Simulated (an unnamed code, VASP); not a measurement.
## One calculation of Sn, two programs

Contents of INCAR:

```
PREC = Accurate ; ENCUT = 520
EDIFF = 1E-7 ; ISMEAR = -1
SIGMA = 0.05 ; LREAL = False
LASPH = True ; NELM = 100
ALGO = Normal ; ISIF = 2
LWAVE = False ; LCHARG = True
GGA = PE ; LELF = True
LVHAR = True ; NBANDS = 21
```

File KPOINTS:

```
Automatic mesh
0
Gamma
  15 15 15
```

POSCAR

```
Sn
1.0
   -2.9351608277      2.9351608277      1.6011844130
    2.9351608277     -2.9351608277      1.6011844130
    2.9351608277      2.9351608277     -1.6011844130
Sn
2
Direct
    0.0000000000      0.0000000000      0.0000000000
    0.7500000000      0.2500000000      0.5000000000
```

Input for the unnamed code:

```yaml
crystal:
  lattice:
    - [-2.9351608277, 2.9351608277, 1.601184413]
    - [2.9351608277, -2.9351608277, 1.601184413]
    - [2.9351608277, 2.9351608277, -1.601184413]
  atoms:
    - { symbol: Sn, position: [0.0, 0.0, 0.0] }
    - { symbol: Sn, position: [0.75, 0.25, 0.5] }
kpoints:
  mp_grid: { grid: [15, 15, 15] }
scf:
  occupations: { method: fermi_dirac, width: 0.05 }
hamiltonian:
  xc: pbe
  pseudopotentials: { kind: all_electron, lapw: { basis_error: 0.0005 } }
output:
  forces: true
  stress: true
  eigenvalues: true
```

Change from the starting cell: volume scaled by 1.02.

Alike in both runs: task single point; functional PBE; k mesh 15 × 15 × 15; occupations fermi-dirac, width 0.05 eV; no spin polarisation.

|  | VASP | unnamed code |
| --- | --- | --- |
| version | VASP 6.6.1 | unnamed code |
| potentials or method | VASP PAW PBE potentials, release 64 (Sn_d), cutoff 520 eV | all-electron LAPW, scalar-relativistic |

```csv
,VASP,unnamed code,unnamed code less VASP
pressure (GPa),1.5,1.5,+0.06
"traceless stress, the component that is largest in VASP (GPa)",-0.65,-0.64,+0.002
```

The unnamed code ran all-electron here, and VASP with PAW potentials.
